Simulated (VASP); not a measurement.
# AlBO2 (Cc) in VASP: further runs

AlBO2 is run at these levels: PBE; tasks: single point, relaxation of cell and atoms.

Everything below comes from runs of VASP 6.6.1. Logs are shortened: lines on timing, memory, paths and dates and some standing lists are left out, and cuts for length are marked.

## 1. The cell of the first run

It takes space group Cc (No. 9, monoclinic). The conventional cell has a = 4.172 Å, b = 5.274 Å, c = 7.712 Å, α = 90.00°, β = 92.11°, γ = 90.00°. Al (site symmetry 1) has 3 O at 1.81 to 2.00 Å and 1 B at 2.15 Å within 2.4 Å. Within 1.8 Å of B (site symmetry 1) lie 2 O at 1.35 to 1.43 Å. O (site symmetry 1) has 1 B at 1.43 Å and 2 Al at 1.93 to 2.00 Å within 2.1 Å. Within 1.9 Å of O (site symmetry 1) lie 1 B at 1.35 Å and 1 Al at 1.81 Å.

## 2. Single point, PBE

INCAR reads:

```
  PREC = Accurate
  ENCUT = 520
  EDIFF = 1E-6
  ISMEAR = 0
  SIGMA = 0.1
  LREAL = F
  LASPH = T
  NELM = 100
  ALGO = Normal
  ISIF = 2
  LWAVE = F
  LCHARG = T
  GGA = PE
  LELF = T
  LVHAR = T
  NBANDS = 28
```

KPOINTS reads:

```
Automatic mesh
0
Gamma
  6 6 2
```

POSCAR reads:

```
AlBO2
1.0
    2.0827849977     -2.6371173316      0.1122069358
    2.0827849977      2.6371173316      0.1122069358
   -0.6981366910      0.0000000000      7.6804446227
Al B O
2 2 4
Direct
    0.9734766557      0.1826887693      0.8184155953
    0.1826887693      0.9734766557      0.3184155953
    0.5823485537      0.8507942792      0.0085100514
    0.8507942792      0.5823485537      0.5085100514
   -0.0255603798      0.6633456842      0.6865460827
    0.6633456842     -0.0255603798      0.1865460827
    0.2798570579      0.5094101830      0.9853780704
    0.5094101830      0.2798570579      0.4853780704
```

Potentials or basis: VASP PAW PBE potentials, release 64 (Al, B, O).

Command:

```sh
$ cat potpaw_PBE.64/Al/POTCAR potpaw_PBE.64/B/POTCAR potpaw_PBE.64/O/POTCAR > POTCAR
$ mpirun -np 1 vasp_std > vasp.out
```

OUTCAR:

```text
PREC = Accurate
   ENCUT = 520
   EDIFF = 1E-6
   ISMEAR = 0
   LREAL = F
   LASPH = T
   NELM = 100
   ISIF = 2
   GGA = PE

 ion  position               nearest neighbor table
   1  0.973  0.183  0.818-   7 1.81   5 1.93   5 2.00   3 2.15
   2  0.183  0.973  0.318-   8 1.81   6 1.93   6 2.00   4 2.15
   3  0.582  0.851  0.009-   7 1.35   6 1.43   1 2.15
   4  0.851  0.582  0.509-   8 1.35   5 1.43   2 2.15
   5  0.974  0.663  0.687-   4 1.43   1 1.93   1 2.00
   6  0.663  0.974  0.187-   3 1.43   2 1.93   2 2.00
   7  0.280  0.509  0.985-   3 1.35   1 1.81
   8  0.509  0.280  0.485-   4 1.35   2 1.81

  LATTYP: Found a base centered monoclinic cell.
 ALAT       =     4.1716105969
 B/A-ratio  =     1.2643161534
 C/A-ratio  =     1.8487125703
 COS(beta)  =    -0.0368190369

  Lattice vectors:

 A1 = (   2.0827849977,  -2.6371173316,   0.1122069358)
 A2 = (   2.0827849977,   2.6371173316,   0.1122069358)
 A3 = (  -0.6981366910,   0.0000000000,   7.6804446227)

Analysis of symmetry for initial positions (statically):
=====================================================================
 Subroutine PRICEL returns:
 Original cell was already a primitive cell.

 Routine SETGRP: Setting up the symmetry group for a
 base centered monoclinic supercell.

 Subroutine GETGRP returns: Found  2 space group operations
 (whereof  1 operations were pure point group operations)
 out of a pool of  4 trial point group operations.

The static configuration has the point symmetry C_1 .
 The point group associated with its full space group is C_1h.

Analysis of symmetry for dynamics (positions and initial velocities):
=====================================================================
 Subroutine PRICEL returns:
 Original cell was already a primitive cell.

 Routine SETGRP: Setting up the symmetry group for a
 base centered monoclinic supercell.

 Subroutine GETGRP returns: Found  2 space group operations
 (whereof  1 operations were pure point group operations)
 out of a pool of  4 trial point group operations.

The dynamic configuration has the point symmetry C_1 .
 The point group associated with its full space group is C_1h.

 Subroutine INISYM returns: Found  2 space group operations
 (whereof  1 operations are pure point group operations),
 and found     1 'primitive' translations

----------------------------------------------------------------------------------------

                                     Primitive cell

  volume of cell :      84.7836

  direct lattice vectors                    reciprocal lattice vectors
     2.082784998 -2.637117332  0.112206936     0.238893326 -0.189600968  0.021714914
     2.082784998  2.637117332  0.112206936     0.238893326  0.189600968  0.021714914
    -0.698136691  0.000000000  7.680444623    -0.006980192  0.000000000  0.129566310

  length of vectors
     3.362286657  3.362286657  7.712108949     0.305761486  0.305761486  0.129754198

  position of ions in fractional coordinates (direct lattice)
     0.973476656  0.182688769  0.818415595
     0.182688769  0.973476656  0.318415595
     0.582348554  0.850794279  0.008510051
     0.850794279  0.582348554  0.508510051
     0.974439620  0.663345684  0.686546083
     0.663345684  0.974439620  0.186546083
     0.279857058  0.509410183  0.985378070
     0.509410183  0.279857058  0.485378070

  ion indices of the primitive-cell ions
   primitive index   ion index
                 1           1
                 2           2
                 3           3
                 4           4
                 5           5
                 6           6
                 7           7
                 8           8

----------------------------------------------------------------------------------------

 KPOINTS: Automatic mesh

Automatic generation of k-mesh.
 Grid dimensions read from file:
 generate k-points for:    6    6    2

 Generating k-lattice:

  Cartesian coordinates                     Fractional coordinates (reciprocal lattice)
     0.039815554 -0.031600161  0.003619152     0.166666667 -0.000000000  0.000000000
     0.039815554  0.031600161  0.003619152    -0.000000000  0.166666667  0.000000000
    -0.003490096  0.000000000  0.064783155    -0.000000000 -0.000000000  0.500000000

  Length of vectors
     0.050960248  0.050960248  0.064877099

  Shift w.r.t. Gamma in fractional coordinates (k-lattice)
     0.000000000  0.000000000  0.000000000

 Subroutine IBZKPT returns following result:
 ===========================================

 Found     26 irreducible k-points:

 Following reciprocal coordinates:
            Coordinates               Weight
  0.000000  0.000000  0.000000      1.000000
  0.166667 -0.000000  0.000000      4.000000
  0.333333  0.000000 -0.000000      4.000000
  0.500000 -0.000000  0.000000      2.000000
  0.166667  0.166667  0.000000      2.000000
  0.333333  0.166667  0.000000      4.000000
[... 16 lines left out ...]
  0.333333  0.333333  0.500000      2.000000
  0.500000  0.333333  0.500000      4.000000
 [... further k-points ...]
   k-points           NKPTS =     26   k-points in BZ     NKDIM =     26   number of bands    NBANDS=     28
   number of dos      NEDOS =    301   number of ions     NIONS =      8
   total plane-waves  NPLWV =  47040
   dimension x,y,z NGX =    28 NGY =   28 NGZ =   60
   dimension x,y,z NGXF=    56 NGYF=   56 NGZF=  120
   ions per type =               2   2   4
   NGX,Y,Z   is equivalent  to a cutoff of  13.84, 13.84, 12.93 a.u.
   NGXF,Y,Z  is equivalent  to a cutoff of  27.69, 27.69, 25.87 a.u.
 SYSTEM =  unknown system
   PREC   = accura    normal or accurate (medium, high low for compatibility)
   ISTART =      0    job   : 0-new  1-cont  2-samecut
   ICHARG =      2    charge: 1-file 2-atom 10-const
   ISPIN  =      1    spin polarized calculation?
   LNONCOLLINEAR =      F non collinear calculations
   LSORBIT =      F    spin-orbit coupling
   LASPH  =      T    aspherical Exc in radial PAW
   ENCUT  =  520.0 eV  38.22 Ry    6.18 a.u.   6.25  6.25 14.34*2*pi/ulx,y,z
   NELM   =    100;   NELMIN=  2; NELMDL= -5     # of ELM steps
   EDIFF  = 0.1E-05   stopping-criterion for ELM
   LREAL  =      F    real-space projection
   EDIFFG = 0.1E-04   stopping-criterion for IOM
   NSW    =      0    number of steps for IOM
   IBRION =     -1    ionic relax: 0-MD 1-quasi-New 2-CG
   NFREE  =      0    steps in history (QN), initial steepest desc. (CG)
   ISIF   =      2    stress and relaxation
   ISYM   =      2    0-nonsym 1-usesym 2-fastsym
   POTIM  = 0.5000    time-step for ionic-motion
   TEBEG  =    0.0;   TEEND  =   0.0 temperature during run
   PSTRESS=    0.0 pullay stress
   NELECT =      36.0000    total number of electrons
   NUPDOWN=      -1.0000    fix difference up-down
   EMIN   =  10.00;   EMAX   =-10.00  energy-range for DOS
   EFERMI =   0.00;   METHOD = LEGACY
   ISMEAR =     0;   SIGMA  =   0.10  broadening in eV -4-tet -1-fermi 0-gaus
   EFERMI_NEDOS =   21; number of points for ismear=-14 and -15
   IALGO  =     38    algorithm
   IMIX   =      4    mixing-type and parameters
     AMIX     =   0.40;   BMIX     =  1.00
     AMIX_MAG =   1.60;   BMIX_MAG =  1.00
  volume/ion in A,a.u.               =      10.60        71.52
  Fermi-wavevector in a.u.,A,eV,Ry     =   1.230472  2.325255 20.600055  1.514061
  Thomas-Fermi vector in A             =   2.365319
   LORBIT       =      0    0 simple, 1 ext, 2 COOP (PROOUT), +10 PAW based schemes
   GGA     = PE    functional components
   LHFCALC =     F    Hartree Fock is set to
   AEXX    =    0.0000 exact exchange contribution
   IVDW    =     0    specifies the selected vdW correction
   LEPSILON=     F    determine dielectric tensor
   LRPA    =     F    only Hartree local field effects (RPA)
 non-spin polarized calculation
 Gauss-broadening in eV      SIGMA  =   0.10
  energy-cutoff  :      520.00
  volume of cell :       84.78
 maximum number of plane-waves:      2301
 NGX is ok and might be reduce to    28
   NGX = 13   NGY = 13   NGZ = 29

 number of electron      35.9999990 magnetization

 Free energy of the ion-electron system (eV)
  ---------------------------------------------------
  ext. energy  EPLUGINS =         0.00000000
  ---------------------------------------------------
  free energy    TOTEN  =       -54.52326451 eV

  energy without entropy =      -54.52326451  energy(sigma->0) =      -54.52326451

 E-fermi :   5.0714     XC(G=0): -10.2617

 val. band max:        4.6330075398   @ k =   0.5000  -0.0000   0.0000
 cond. band min:       6.7167861704   @ k =   0.5000  -0.0000   0.5000
 fundamental gap:      2.0837786306
 Fermi energy:         5.0713775281

 k-point     1 :       0.0000    0.0000    0.0000
  band No.  band energies     occupation
      1     -16.2142      2.00000
      2     -15.7209      2.00000
      3     -14.7791      2.00000
      4     -14.1474      2.00000
      5      -3.7835      2.00000
      6      -3.2343      2.00000
[... 20 lines left out ...]
     27      14.1252      0.00000
     28      14.8084      0.00000

 k-point     2 :       0.1667   -0.0000    0.0000
  band No.  band energies     occupation
      1     -16.1060      2.00000
      2     -15.6611      2.00000
      3     -14.7537      2.00000
      4     -14.2047      2.00000
      5      -3.7431      2.00000
      6      -3.6877      2.00000
[... 20 lines left out ...]
     27      14.3103      0.00000
     28      14.7910      0.00000

 k-point     3 :       0.3333    0.0000   -0.0000
  band No.  band energies     occupation
      1     -15.8407      2.00000
      2     -15.5526      2.00000
      3     -14.6946      2.00000
      4     -14.3628      2.00000
      5      -4.2327      2.00000
      6      -3.6339      2.00000
[... 616 lines left out ...]
      3     -14.7127      2.00000
      4     -14.3812      2.00000
      5      -3.9831      2.00000
      6      -3.8682      2.00000
[... 20 lines left out ...]
     27      14.0372      0.00000
     28      14.4657      0.00000

 k-point    24 :       0.5000    0.3333    0.5000
  band No.  band energies     occupation
      1     -15.5440      2.00000
      2     -15.4203      2.00000
      3     -14.5402      2.00000
      4     -14.3723      2.00000
      5      -3.9619      2.00000
      6      -3.6020      2.00000
[... 20 lines left out ...]
     27      13.9813      0.00000
     28      14.2858      0.00000

 [... further k-points ...]
[... 5 lines left out ...]
  --------------------------------------------------------------------------------------
  -------------------------------------------------------------------------------------
  Total       -0.0053331     -0.0305715      0.0675897      0.0000000      0.0000000      0.0964935
  in kB       -0.1007801     -0.5777170      1.2772602      0.0000000      0.0000000      1.8234622
  external PRESSURE =       0.1995877 kB  Pullay stress =       0.0000000 kB

 VOLUME and BASIS-vectors are now :
 -----------------------------------------------------------------------------
  energy-cutoff  :      520.00
  volume of cell :       84.78
      direct lattice vectors                 reciprocal lattice vectors
     2.082784998 -2.637117332  0.112206936     0.238893326 -0.189600968  0.021714914
     2.082784998  2.637117332  0.112206936     0.238893326  0.189600968  0.021714914
    -0.698136691  0.000000000  7.680444623    -0.006980192  0.000000000  0.129566310

 POSITION                                       TOTAL-FORCE (eV/Angst)
 -----------------------------------------------------------------------------------
      1.83668     -2.08540      6.41553        -0.008903      0.028358      0.018507
      2.18575      2.08540      2.57530        -0.008903     -0.028358      0.018507
      2.97899      0.70792      0.22617         0.063670      0.027536     -0.045612
      2.62992     -0.70792      4.06639         0.063670     -0.027536     -0.045612
      2.93185     -0.82039      5.45675         0.001426     -0.014721      0.054097
      3.28092      0.82039      1.61653         0.001426      0.014721      0.054097
      0.95595      0.60536      7.65670        -0.056193     -0.037684     -0.026992
      1.30501     -0.60536      3.81648        -0.056193      0.037684     -0.026992
 -----------------------------------------------------------------------------------
    total drift:                                0.000394      0.000000     -0.001522

  FREE ENERGIE OF THE ION-ELECTRON SYSTEM (eV)
  ---------------------------------------------------
  free  energy   TOTEN  =       -54.5232645140 eV

  energy  without entropy=      -54.5232645140  energy(sigma->0) =      -54.52326451
```

Wall time 36 s (1 thread of AMD EPYC 9R45 (Zen 5), shared host); peak memory 0.19 GiB.

What came out:

| Quantity | Value |
| --- | --- |
| Free energy | -54.5233 eV |
| Pressure | 0.0 GPa |
| Largest force | 0.083 eV/Å |
| Band gap on the k mesh | 2.08 eV (least direct gap 2.10 eV) |

Forces on the atoms (eV/Å):
```
Al  -0.009  0.028  0.019
Al  -0.009 -0.028  0.019
B    0.064  0.028 -0.046
B    0.064 -0.028 -0.046
O    0.001 -0.015  0.054
O    0.001  0.015  0.054
O   -0.056 -0.038 -0.027
O   -0.056  0.038 -0.027
```

A k mesh can miss the band edges.

## 3. Relaxation of cell and atoms, PBE

This run uses another cell than the first one, of 9.61 Å³/atom.

INCAR reads:

```
PREC = Accurate ; ENCUT = 600
EDIFF = 1E-7 ; ISMEAR = 0
SIGMA = 0.1 ; LREAL = F
LASPH = T ; NELM = 100
ALGO = Normal ; ISIF = 3
LWAVE = F ; LCHARG = F
GGA = PE ; IBRION = 2
NSW = 90 ; EDIFFG = -0.04
```

KPOINTS reads:

```
regular mesh
0
Gamma
  6 6 2
```

POSCAR reads:

```
AlBO2
1.0
    2.0601566079     -2.4673252097      0.0000000000
    2.0601566079      2.4673252097      0.0000000000
   -1.0980979802      0.0000000000      7.5648717803
Al B O
2 2 4
Direct
    0.9016366895      0.1974894274      0.8115259133
    0.1974894274      0.9016366895      0.3115259133
    0.5615198061      0.8812078225      0.0051001372
    0.8812078225      0.5615198061      0.5051001372
    0.0013831874      0.6977018938      0.6857876591
    0.6977018938      0.0013831874      0.1857876591
    0.2248634091      0.5505585673      0.9964360903
    0.5505585673      0.2248634091      0.4964360903
```

Potentials or basis: VASP PAW PBE potentials, release 64 (Al, B, O).

Command:

```sh
$ cat potpaw_PBE.64/Al/POTCAR potpaw_PBE.64/B/POTCAR potpaw_PBE.64/O/POTCAR > POTCAR
$ mpirun -np 1 vasp_std > vasp.out
```

Run time: 10 min. Hardware: 1 thread of AMD EPYC 9R45 (Zen 5), shared host; peak memory 0.21 GiB.

It converged, with:

* Free energy: -54.5233 eV
* Relaxed volume: 10.58 Å³/atom
* Relaxed cell: a = 3.358 Å, b = 3.358 Å, c = 7.718 Å, α = 91.42°, β = 91.42°, γ = 103.29°
* Space group after relaxing (to 0.1 Å): Cc (No. 9)
* Energy gained by relaxing: 51.6 meV/atom
* Ionic steps: 31
* Pressure after relaxing: 0.2 GPa
* Largest force after relaxing: 0.031 eV/Å
* Band gap on the k mesh: 2.08 eV (least direct gap 2.09 eV)

Forces in eV/Å, atoms in the order of the input:
```
Al   0.015  0.014 -0.023
Al   0.015 -0.014 -0.023
B    0.003 -0.011  0.005
B    0.003  0.011  0.005
O    0.000  0.001  0.005
O    0.000 -0.001  0.005
O   -0.017 -0.007  0.014
O   -0.017  0.007  0.014
```

Stress tensor (GPa, compression positive):
```
0.18 0.00 0.19
0.00 0.15 0.00
0.19 0.00 0.16
```

Step by step:
```
step  energy change (eV)  largest force (eV/Å)  pressure (GPa)  volume (Å³)
   1              0.0000                0.5008            7.81        76.91
   2             -0.0262                1.5791           -5.96        82.20
   3             -0.1119                0.7403           -0.03        79.65
   4             -0.1897                0.8582            0.32        81.96
   5             -0.1922                0.6296            0.18        81.62
   6             -0.2392                0.6969           -0.58        83.04
   7             -0.2394                0.6269           -0.55        82.94
   8             -0.2818                0.2455            0.24        83.68
   9             -0.2840                0.2718            0.50        83.88
  10             -0.3028                0.2482           -0.50        84.45
  11             -0.3159                0.3438           -2.26        85.47
  12             -0.3267                0.2499           -1.79        85.39
  13             -0.3415                0.4563           -0.36        85.16
  14             -0.3561                0.2815           -0.38        84.96
  15             -0.3648                0.4033           -0.38        84.63
  16             -0.3758                0.1896            0.28        84.27
  17             -0.3764                0.1931            0.49        84.15
  18             -0.3835                0.1769            0.38        84.21
  19             -0.3927                0.2778            0.07        84.37
  20             -0.3979                0.1652           -0.59        84.46
  21             -0.3979                0.1961           -0.65        84.47
  22             -0.4040                0.1304           -0.11        84.29
  23             -0.4060                0.1413            0.40        84.12
  24             -0.4084                0.0833            0.35        84.25
  25             -0.4092                0.1883            0.31        84.37
  26             -0.4105                0.0884           -0.01        84.51
  27             -0.4109                0.0570           -0.28        84.64
  28             -0.4115                0.0459           -0.16        84.62
  29             -0.4122                0.0686            0.13        84.59
  30             -0.4122                0.0735            0.18        84.58
  31             -0.4126                0.0309            0.16        84.63
```

Final structure:
```cif
data_structure
_symmetry_space_group_name_H-M 'P 1'
_symmetry_Int_Tables_number 1
_cell_length_a 3.3580
_cell_length_b 3.3580
_cell_length_c 7.7181
_cell_angle_alpha 91.421
_cell_angle_beta 91.421
_cell_angle_gamma 103.294
_cell_volume 84.63
loop_
_atom_site_label
_atom_site_type_symbol
_atom_site_fract_x
_atom_site_fract_y
_atom_site_fract_z
_atom_site_occupancy
Al1 Al 0.97110 0.18256 0.81874 1
Al2 Al 0.18256 0.97110 0.31874 1
B1 B 0.58234 0.85225 0.00845 1
B2 B 0.85225 0.58234 0.50845 1
O1 O 0.97453 0.66352 0.68692 1
O2 O 0.66352 0.97453 0.18692 1
O3 O 0.28159 0.50847 0.98474 1
O4 O 0.50847 0.28159 0.48474 1
```

Levels at points of the mesh, in eV from the valence-band top:
```tsv
k point	band 14	band 15	band 16	band 17	band 18	band 19	band 20	band 21	band 22	band 23
(0.00, 0.00, 0.00)	-3.23	-3.07	-2.98	-2.29	-0.71	2.67	2.84	4.06	4.53	7.70
(0.50, 0.00, 0.00)	-3.52	-2.78	-2.45	-0.55	0.00	2.09	3.16	4.53	5.32	6.35
(0.50, 0.50, 0.00)	-3.63	-3.22	-2.50	-1.21	-1.20	3.33	3.97	5.68	6.39	6.70
(0.00, 0.00, 0.50)	-3.20	-2.99	-2.99	-1.51	-1.51	2.66	2.66	4.45	4.45	8.13
(0.50, 0.00, 0.50)	-3.60	-2.93	-2.36	-0.47	-0.06	2.08	2.99	4.69	5.63	6.17
(0.50, 0.50, 0.50)	-4.39	-2.84	-2.84	-1.09	-1.09	3.64	3.64	6.20	6.20	6.95
```

A k mesh can miss the band edges.
